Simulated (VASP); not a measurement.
# BaO (Fm-3m) in VASP: a series of runs

The runs below take BaO through single point, with PBEsol, PBE, r2SCAN.

Everything below comes from runs of VASP 6.6.1. Logs are shortened: lines on timing, memory, paths and dates and some standing lists are left out, and cuts for length are marked.

## (1) The cell of the first run

It takes space group Fm-3m (No. 225, cubic). The conventional cell has a = 5.544 Å, b = 5.544 Å, c = 5.544 Å, α = 90.00°, β = 90.00°, γ = 90.00°. Ba (site symmetry m-3m) has 6 O at 2.77 Å within 3.7 Å. Within 3.7 Å of O (site symmetry m-3m) lie 6 Ba at 2.77 Å.

## (2) Single point, PBEsol

The input, INCAR:

```
PREC = Accurate
ENCUT = 600
EDIFF = 1E-6
ISMEAR = 0
SIGMA = 0.01
LREAL = F
LASPH = T
NELM = 120
ALGO = Normal
ISIF = 2
LWAVE = F
LCHARG = F
GGA = PS
NBANDS = 15
GGA_COMPAT = F
```

The input, KPOINTS:

```
regular mesh
0
Gamma
  4 4 4
```

The input, POSCAR:

```
BaO
1.0
    0.0000000000      2.7719426831      2.7719426831
    2.7719426831      0.0000000000      2.7719426831
    2.7719426831      2.7719426831      0.0000000000
Ba O
1 1
Direct
    0.0000000000      0.0000000000      0.0000000000
    0.5000000000      0.5000000000      0.5000000000
```

Potentials or basis: VASP PAW PBE potentials, release 64 (Ba_sv, O).

Command:

```
cat potpaw_PBE.64/Ba_sv/POTCAR potpaw_PBE.64/O/POTCAR > POTCAR
mpirun -np 1 vasp_std > vasp.out
```

OUTCAR:

```text
PREC = Accurate
   ENCUT = 600
   EDIFF = 1E-6
   ISMEAR = 0
   LREAL = F
   LASPH = T
   NELM = 120
   ISIF = 2
   GGA = PS

 ion  position               nearest neighbor table
   1  0.000  0.000  0.000-   2 2.77   2 2.77   2 2.77   2 2.77   2 2.77   2 2.77
   2  0.500  0.500  0.500-   1 2.77   1 2.77   1 2.77   1 2.77   1 2.77   1 2.77

  LATTYP: Found a face centered cubic cell.
 ALAT       =     5.5438853662

  Lattice vectors:

 A1 = (   0.0000000000,   2.7719426831,   2.7719426831)
 A2 = (   2.7719426831,   0.0000000000,   2.7719426831)
 A3 = (   2.7719426831,   2.7719426831,   0.0000000000)

Analysis of symmetry for initial positions (statically):
=====================================================================
 Subroutine PRICEL returns:
 Original cell was already a primitive cell.

 Routine SETGRP: Setting up the symmetry group for a
 face centered cubic supercell.

 Subroutine GETGRP returns: Found 48 space group operations
 (whereof 48 operations were pure point group operations)
 out of a pool of 48 trial point group operations.

The static configuration has the point symmetry O_h .

Analysis of symmetry for dynamics (positions and initial velocities):
=====================================================================
 Subroutine PRICEL returns:
 Original cell was already a primitive cell.

 Routine SETGRP: Setting up the symmetry group for a
 face centered cubic supercell.

 Subroutine GETGRP returns: Found 48 space group operations
 (whereof 48 operations were pure point group operations)
 out of a pool of 48 trial point group operations.

The dynamic configuration has the point symmetry O_h .

 Subroutine INISYM returns: Found 48 space group operations
 (whereof 48 operations are pure point group operations),
 and found     1 'primitive' translations

----------------------------------------------------------------------------------------

                                     Primitive cell

  volume of cell :      42.5974

  direct lattice vectors                    reciprocal lattice vectors
     0.000000000  2.771942683  2.771942683    -0.180378910  0.180378910  0.180378910
     2.771942683  0.000000000  2.771942683     0.180378910 -0.180378910  0.180378910
     2.771942683  2.771942683  0.000000000     0.180378910  0.180378910 -0.180378910

  length of vectors
     3.920118937  3.920118937  3.920118937     0.312425437  0.312425437  0.312425437

  position of ions in fractional coordinates (direct lattice)
     0.000000000  0.000000000  0.000000000
     0.500000000  0.500000000  0.500000000

  ion indices of the primitive-cell ions
   primitive index   ion index
                 1           1
                 2           2

----------------------------------------------------------------------------------------

 KPOINTS: regular mesh

Automatic generation of k-mesh.
 Grid dimensions read from file:
 generate k-points for:    4    4    4

 Generating k-lattice:

  Cartesian coordinates                     Fractional coordinates (reciprocal lattice)
    -0.045094728  0.045094728  0.045094728     0.250000000  0.000000000  0.000000000
     0.045094728 -0.045094728  0.045094728     0.000000000  0.250000000  0.000000000
     0.045094728  0.045094728 -0.045094728     0.000000000  0.000000000  0.250000000

  Length of vectors
     0.078106359  0.078106359  0.078106359

  Shift w.r.t. Gamma in fractional coordinates (k-lattice)
     0.000000000  0.000000000  0.000000000

 Subroutine IBZKPT returns following result:
 ===========================================

 Found      8 irreducible k-points:

 Following reciprocal coordinates:
            Coordinates               Weight
  0.000000  0.000000  0.000000      1.000000
  0.250000  0.000000  0.000000      8.000000
  0.500000  0.000000  0.000000      4.000000
  0.250000  0.250000  0.000000      6.000000
  0.500000  0.250000  0.000000     24.000000
 -0.250000  0.250000  0.000000     12.000000
  0.500000  0.500000  0.000000      3.000000
 -0.250000  0.500000  0.250000      6.000000
   k-points           NKPTS =      8   k-points in BZ     NKDIM =      8   number of bands    NBANDS=     15
   number of dos      NEDOS =    301   number of ions     NIONS =      2
   total plane-waves  NPLWV =  32768
   dimension x,y,z NGX =    32 NGY =   32 NGZ =   32
   dimension x,y,z NGXF=    64 NGYF=   64 NGZF=   64
   ions per type =               1   1
   NGX,Y,Z   is equivalent  to a cutoff of  13.57, 13.57, 13.57 a.u.
   NGXF,Y,Z  is equivalent  to a cutoff of  27.14, 27.14, 27.14 a.u.
 SYSTEM =  unknown system
   PREC   = accura    normal or accurate (medium, high low for compatibility)
   ISTART =      0    job   : 0-new  1-cont  2-samecut
   ICHARG =      2    charge: 1-file 2-atom 10-const
   ISPIN  =      1    spin polarized calculation?
   LNONCOLLINEAR =      F non collinear calculations
   LSORBIT =      F    spin-orbit coupling
   LASPH  =      T    aspherical Exc in radial PAW
   ENCUT  =  600.0 eV  44.10 Ry    6.64 a.u.   7.83  7.83  7.83*2*pi/ulx,y,z
   NELM   =    120;   NELMIN=  2; NELMDL= -5     # of ELM steps
   EDIFF  = 0.1E-05   stopping-criterion for ELM
   LREAL  =      F    real-space projection
   EDIFFG = 0.1E-04   stopping-criterion for IOM
   NSW    =      0    number of steps for IOM
   IBRION =     -1    ionic relax: 0-MD 1-quasi-New 2-CG
   NFREE  =      0    steps in history (QN), initial steepest desc. (CG)
   ISIF   =      2    stress and relaxation
   ISYM   =      2    0-nonsym 1-usesym 2-fastsym
   POTIM  = 0.5000    time-step for ionic-motion
   TEBEG  =    0.0;   TEEND  =   0.0 temperature during run
   PSTRESS=    0.0 pullay stress
   NELECT =      16.0000    total number of electrons
   NUPDOWN=      -1.0000    fix difference up-down
   EMIN   =  10.00;   EMAX   =-10.00  energy-range for DOS
   EFERMI =   0.00;   METHOD = LEGACY
   ISMEAR =     0;   SIGMA  =   0.01  broadening in eV -4-tet -1-fermi 0-gaus
   EFERMI_NEDOS =   21; number of points for ismear=-14 and -15
   IALGO  =     38    algorithm
   IMIX   =      4    mixing-type and parameters
     AMIX     =   0.40;   BMIX     =  1.00
     AMIX_MAG =   1.60;   BMIX_MAG =  1.00
  volume/ion in A,a.u.               =      21.30       143.73
  Fermi-wavevector in a.u.,A,eV,Ry     =   1.181192  2.232130 18.983054  1.395215
  Thomas-Fermi vector in A             =   2.317470
   LORBIT       =      0    0 simple, 1 ext, 2 COOP (PROOUT), +10 PAW based schemes
   GGA     = PS    functional components
   LHFCALC =     F    Hartree Fock is set to
   AEXX    =    0.0000 exact exchange contribution
   IVDW    =     0    specifies the selected vdW correction
   LEPSILON=     F    determine dielectric tensor
   LRPA    =     F    only Hartree local field effects (RPA)
 non-spin polarized calculation
 Gauss-broadening in eV      SIGMA  =   0.01
  energy-cutoff  :      600.00
  volume of cell :       42.60
 maximum number of plane-waves:      1428
   NGX = 15   NGY = 15   NGZ = 15

 number of electron      16.0000000 magnetization

 Free energy of the ion-electron system (eV)
  ---------------------------------------------------
  ext. energy  EPLUGINS =         0.00000000
  ---------------------------------------------------
  free energy    TOTEN  =       -12.39717536 eV

  energy without entropy =      -12.39717536  energy(sigma->0) =      -12.39717536

 E-fermi :   1.8007     XC(G=0):  -9.8410

 val. band max:        1.6919033548   @ k =   0.5000   0.5000   0.0000
 cond. band min:       3.5651621483   @ k =   0.5000   0.5000   0.0000
 fundamental gap:      1.8732587935
 Fermi energy:         1.8006848524

 k-point     1 :       0.0000    0.0000    0.0000
  band No.  band energies     occupation
      1     -24.1546      2.00000
      2     -13.2263      2.00000
      3      -8.6492      2.00000
      4      -8.6492      2.00000
      5      -8.6492      2.00000
      6       1.3474      2.00000
      7       1.3474      2.00000
      8       1.3474      2.00000
      9       5.0443      0.00000
     10       6.3228      0.00000
     11       6.3228      0.00000
     12       6.3228      0.00000
     13       8.6036      0.00000
     14       8.6036      0.00000
     15      11.4443      0.00000

 k-point     2 :       0.2500    0.0000    0.0000
  band No.  band energies     occupation
      1     -24.0282      2.00000
      2     -13.5947      2.00000
      3      -8.7672      2.00000
      4      -8.7116      2.00000
      5      -8.7116      2.00000
      6       0.3505      2.00000
      7       0.7138      2.00000
      8       0.7138      2.00000
      9       6.0753      0.00000
     10       7.3020      0.00000
     11       7.4060      0.00000
     12       7.4060      0.00000
     13       9.9999      0.00000
     14       9.9999      0.00000
     15      14.5181      0.00000

 k-point     3 :       0.5000    0.0000    0.0000
  band No.  band energies     occupation
      1     -23.8952      2.00000
      2     -13.9646      2.00000
      3      -8.8685      2.00000
      4      -8.7711      2.00000
      5      -8.7711      2.00000
      6      -0.3543      2.00000
      7       0.2005      2.00000
      8       0.2005      2.00000
      9       6.5484      0.00000
     10       8.8269      0.00000
     11       8.8269      0.00000
     12       9.6810      0.00000
     13      12.2035      0.00000
     14      12.2035      0.00000
     15      14.9836      0.00000
[... 55 lines left out ...]
 k-point     7 :       0.5000    0.5000    0.0000
  band No.  band energies     occupation
      1     -23.8264      2.00000
      2     -13.3980      2.00000
      3     -10.1544      2.00000
      4      -9.2409      2.00000
      5      -9.2409      2.00000
      6       1.5341      2.00000
      7       1.5341      2.00000
      8       1.6919      2.00000
      9       3.5652      0.00000
     10       7.6028      0.00000
     11      10.5771      0.00000
     12      10.8898      0.00000
     13      11.4620      0.00000
     14      11.4620      0.00000
     15      14.8481      0.00000

 k-point     8 :      -0.2500    0.5000    0.2500
  band No.  band energies     occupation
      1     -23.8211      2.00000
      2     -13.5989      2.00000
      3      -9.7283      2.00000
      4      -9.7283      2.00000
      5      -8.7197      2.00000
      6       0.3470      2.00000
      7       1.4841      2.00000
      8       1.4841      2.00000
      9       6.2146      0.00000
     10       6.2146      0.00000
     11       8.4912      0.00000
     12      11.4467      0.00000
     13      11.4844      0.00000
     14      13.3642      0.00000
     15      14.8274      0.00000

------------------------ aborting loop because EDIFF is reached ----------------------------------------

  FORCE on cell =-STRESS in cart. coord.  units (eV):
  Direction    XX          YY          ZZ          XY          YZ          ZX
  --------------------------------------------------------------------------------------
  -------------------------------------------------------------------------------------
  Total       -0.1215066     -0.1215066     -0.1215066     -0.0000000      0.0000000      0.0000000
  in kB       -4.5701210     -4.5701210     -4.5701210     -0.0000000      0.0000000      0.0000000
  external PRESSURE =      -4.5701210 kB  Pullay stress =       0.0000000 kB

 VOLUME and BASIS-vectors are now :
 -----------------------------------------------------------------------------
  energy-cutoff  :      600.00
  volume of cell :       42.60
      direct lattice vectors                 reciprocal lattice vectors
     0.000000000  2.771942683  2.771942683    -0.180378910  0.180378910  0.180378910
     2.771942683  0.000000000  2.771942683     0.180378910 -0.180378910  0.180378910
     2.771942683  2.771942683  0.000000000     0.180378910  0.180378910 -0.180378910

 POSITION                                       TOTAL-FORCE (eV/Angst)
 -----------------------------------------------------------------------------------
      0.00000      0.00000      0.00000         0.000000     -0.000000      0.000000
      2.77194      2.77194      2.77194        -0.000000      0.000000     -0.000000
 -----------------------------------------------------------------------------------
    total drift:                                0.000000     -0.000000      0.000000

  FREE ENERGIE OF THE ION-ELECTRON SYSTEM (eV)
  ---------------------------------------------------
  free  energy   TOTEN  =       -12.3971753599 eV

  energy  without entropy=      -12.3971753599  energy(sigma->0) =      -12.39717536
```

Run time: 6.4 s. Hardware: 1 thread of AMD EPYC 7R43 (Zen 3), shared host; peak memory 0.14 GiB.

Results:

```
Free energy            : -12.3972 eV
Pressure               : -0.5 GPa
Band gap on the k mesh : 1.87 eV, direct
```

Levels at points of the mesh, in eV from the valence-band top:
```
           k point  band 5  band 6  band 7  band 8  band 9  band 10  band 11  band 12
(0.00, 0.00, 0.00)  -10.34   -0.34   -0.34   -0.34    3.35     4.63     4.63     4.63
(0.50, 0.00, 0.00)  -10.46   -2.05   -1.49   -1.49    4.86     7.13     7.13     7.99
(0.50, 0.50, 0.00)  -10.93   -0.16   -0.16    0.00    1.87     5.91     8.89     9.20
```

Caveat: the k points lie up to 0.49 Å⁻¹ apart; the PAW data sets were made with another functional, which shifts forces and pressure a little; spin-orbit coupling is left out, which moves the levels of the heavy elements.

(Continued in part 2 of 2.)
